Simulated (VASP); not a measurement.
# IrPt2 (P4/mmm) in VASP: further runs, part 2 of 2

VASP 6.6.1. The steps go on from the part before.

### 3 Relaxation of cell and atoms, PBE

This run uses another cell than the first one, of 14.74 Å³/atom.

File INCAR:

```
ALGO = Normal
EDIFF = 1E-7
EDIFFG = -0.08
ENCUT = 500
GGA = PE
GGA_COMPAT = False
IBRION = 2
ISIF = 3
ISMEAR = 0
LASPH = True
LCHARG = False
LREAL = False
LWAVE = False
NELM = 120
NELMIN = 4
NSW = 36
PREC = Accurate
SIGMA = 0.2
```

File KPOINTS:

```
k-points
0
Gamma
  5 5 7
```

File POSCAR:

```
IrPt2
1.0
    4.0624753400      0.0000000000      0.0000000000
    0.0000000000      4.0624753400      0.0000000000
    0.0000000000      0.0000000000      2.6788151700
Ir Pt
1 2
Direct
    0.0000000000      0.0000000000      0.0000000000
    0.5000000000      0.0000000000      0.5000000000
    0.0000000000      0.5000000000      0.5000000000
```

Potentials or basis: VASP PAW PBE potentials, release 64 (Ir, Pt).

Launch:

```console
$ cat potpaw_PBE.64/Ir/POTCAR potpaw_PBE.64/Pt/POTCAR > POTCAR
$ mpirun -np 1 vasp_std > vasp.out
```

OUTCAR:

```text
EDIFF = 1E-7
   EDIFFG = -0.08
   ENCUT = 500
   GGA = PE
   IBRION = 2
   ISIF = 3
   ISMEAR = 0
   LASPH = True
   LREAL = False
   NELM = 120
   NELMIN = 4
   NSW = 36
   PREC = Accurate

 ion  position               nearest neighbor table
   1  0.000  0.000  0.000-   2 2.43   3 2.43   2 2.43   3 2.43   3 2.43   3 2.43   2 2.43   2 2.43

   2  0.500  0.000  0.500-   1 2.43   1 2.43   1 2.43   1 2.43   3 2.87   3 2.87   3 2.87   3 2.87

   3  0.000  0.500  0.500-   1 2.43   1 2.43   1 2.43   1 2.43   2 2.87   2 2.87   2 2.87   2 2.87

  LATTYP: Found a simple tetragonal cell.
 ALAT       =     4.0624753400
 C/A-ratio  =     0.6594046599

  Lattice vectors:

 A1 = (   4.0624753400,   0.0000000000,   0.0000000000)
 A2 = (   0.0000000000,   4.0624753400,   0.0000000000)
 A3 = (   0.0000000000,   0.0000000000,   2.6788151700)

Analysis of symmetry for initial positions (statically):
=====================================================================
 Subroutine PRICEL returns:
 Original cell was already a primitive cell.

 Routine SETGRP: Setting up the symmetry group for a
 simple tetragonal supercell.

 Subroutine GETGRP returns: Found 16 space group operations
 (whereof 16 operations were pure point group operations)
 out of a pool of 16 trial point group operations.

The static configuration has the point symmetry D_4h.

Analysis of symmetry for dynamics (positions and initial velocities):
=====================================================================
 Subroutine PRICEL returns:
 Original cell was already a primitive cell.

 Routine SETGRP: Setting up the symmetry group for a
 simple tetragonal supercell.

 Subroutine GETGRP returns: Found 16 space group operations
 (whereof 16 operations were pure point group operations)
 out of a pool of 16 trial point group operations.

The dynamic configuration has the point symmetry D_4h.

 Subroutine INISYM returns: Found 16 space group operations
 (whereof 16 operations are pure point group operations),
 and found     1 'primitive' translations

----------------------------------------------------------------------------------------

[... 102 lines left out ...]
   TEBEG  =    0.0;   TEEND  =   0.0 temperature during run
   PSTRESS=    0.0 pullay stress
   NELECT =      29.0000    total number of electrons
   NUPDOWN=      -1.0000    fix difference up-down
   EMIN   =  10.00;   EMAX   =-10.00  energy-range for DOS
   EFERMI =   0.00;   METHOD = LEGACY
   ISMEAR =     0;   SIGMA  =   0.20  broadening in eV -4-tet -1-fermi 0-gaus
   EFERMI_NEDOS =   21; number of points for ismear=-14 and -15
   IALGO  =     38    algorithm
   IMIX   =      4    mixing-type and parameters
     AMIX     =   0.40;   BMIX     =  1.00
     AMIX_MAG =   1.60;   BMIX_MAG =  1.00
  volume/ion in A,a.u.               =      14.74        99.45
  Fermi-wavevector in a.u.,A,eV,Ry     =   1.422436  2.688014 27.528999  2.023324
  Thomas-Fermi vector in A             =   2.543140
   LORBIT       =      0    0 simple, 1 ext, 2 COOP (PROOUT), +10 PAW based schemes
   GGA     = PE    functional components
   LHFCALC =     F    Hartree Fock is set to
   AEXX    =    0.0000 exact exchange contribution
   IVDW    =     0    specifies the selected vdW correction
   LEPSILON=     F    determine dielectric tensor
   LRPA    =     F    only Hartree local field effects (RPA)
 conjugate gradient relaxation of ions
 non-spin polarized calculation
 Gauss-broadening in eV      SIGMA  =   0.20
  energy-cutoff  :      500.00
  volume of cell :       44.21
 maximum number of plane-waves:      1145
 NGX is ok and might be reduce to    30
   NGX = 15   NGY = 15   NGZ =  9

--------------------------------------- Ionic step        1  -------------------------------------------

 number of electron      28.9999996 magnetization

 Free energy of the ion-electron system (eV)
  ---------------------------------------------------
  ext. energy  EPLUGINS =         0.00000000
  ---------------------------------------------------
  free energy    TOTEN  =       -17.32721288 eV

  energy without entropy =      -17.23679166  energy(sigma->0) =      -17.28200227

 E-fermi :  11.0769     XC(G=0): -13.3512

 val. band max:       11.0710806205   @ k =   0.2000   0.0000   0.0000
 cond. band min:      11.0960724257   @ k =   0.4000   0.0000   0.1429
 fundamental gap:      0.0249918052
 Fermi energy:        11.0769211339
[... 1628 lines left out ...]
  FREE ENERGIE OF THE ION-ELECTRON SYSTEM (eV)
  ---------------------------------------------------
  free  energy   TOTEN  =       -16.3613055353 eV

  energy  without entropy=      -16.1819100380  energy(sigma->0) =      -16.27160779

[... ionic steps 4 to 10 ...]

--------------------------------------- Ionic step       11  -------------------------------------------

 number of electron      28.9999991 magnetization

------------------------ aborting loop because EDIFF is reached ----------------------------------------
[... 69 lines left out ...]
--------------------------------------- Ionic step       13  -------------------------------------------

 number of electron      28.9999989 magnetization

 Free energy of the ion-electron system (eV)
  ---------------------------------------------------
  ext. energy  EPLUGINS =         0.00000000
  ---------------------------------------------------
  free energy    TOTEN  =       -19.73852086 eV

  energy without entropy =      -19.62779136  energy(sigma->0) =      -19.68315611

 E-fermi :   7.1496     XC(G=0): -11.9501

 val. band max:        7.1485457471   @ k =   0.4000   0.2000   0.0000
 cond. band min:       7.1563743571   @ k =   0.4000   0.0000   0.1429
 fundamental gap:      0.0078286100
 Fermi energy:         7.1495806696
[... 532 lines left out ...]
  FREE ENERGIE OF THE ION-ELECTRON SYSTEM (eV)
  ---------------------------------------------------
  free  energy   TOTEN  =       -19.7385208582 eV

  energy  without entropy=      -19.6277913603  energy(sigma->0) =      -19.68315611

 reached required accuracy - stopping structural energy minimisation
```

OSZICAR:

```text
N       E                     dE             d eps       ncg     rms          rms(c)
DAV:   1     0.239355583502E+03    0.23936E+03   -0.14056E+04   872   0.150E+03
[... 162 lines left out ...]
DAV:   3    -0.197412481659E+02    0.73679E-03   -0.37588E-02  1284   0.232E+00    0.520E-01
DAV:   4    -0.197383667496E+02    0.28814E-02   -0.12040E-02  1206   0.141E+00    0.286E-01
DAV:   5    -0.197385252847E+02   -0.15854E-03   -0.76301E-04   892   0.222E-01    0.273E-02
DAV:   6    -0.197385183429E+02    0.69418E-05   -0.74967E-05  1012   0.698E-02    0.867E-03
DAV:   7    -0.197385209455E+02   -0.26026E-05   -0.39762E-06  1006   0.137E-02    0.283E-03
DAV:   8    -0.197385208275E+02    0.11805E-06   -0.12412E-07   548   0.291E-03    0.154E-03
DAV:   9    -0.197385208582E+02   -0.30680E-07   -0.70920E-08   438   0.271E-03
  13 F= -.19738521E+02 E0= -.19683156E+02  d E =-.164524E-02
```

It took 4.8 min on 1 thread of Intel Xeon Platinum 8375C at 2.90GHz (Ice Lake), shared host; peak memory 0.16 GiB.

Results:

```
Free energy                           : -19.7385 eV
Relaxed volume                        : 18.63 Å³/atom
Relaxed cell                          : a = 4.559 Å, b = 4.559 Å, c = 2.689 Å, α = 90.00°, β = 90.00°, γ = 90.00°
Space group after relaxing (to 0.1 Å) : P4/mmm (No. 123)
Pressure after relaxing               : 0.0 GPa
Band gap on the k mesh                : zero (an odd number of electrons rules out a gap without spin polarisation)
```

Final structure:
```
Ir Pt
1.0
     4.55916    0.00000    0.00000
     0.00000    4.55916    0.00000
     0.00000    0.00000    2.68866
Ir Pt
1 2
Direct
  0.00000 0.00000 0.00000
  0.50000 0.00000 0.50000
  0.00000 0.50000 0.50000
```

Levels at points of the mesh, in eV from the Fermi level:
| k point | band 12 | band 13 | band 14 | band 15 | band 16 | band 17 |
| --- | --- | --- | --- | --- | --- | --- |
| (0.00, 0.00, 0.00) | -0.51 | 0.15 | 0.31 | 0.97 | 0.97 | 1.60 |

Caveat: the volume moved by over 15 % at a fixed basis, so the end points are rough; spin-orbit coupling is left out, which moves the levels of the heavy elements.
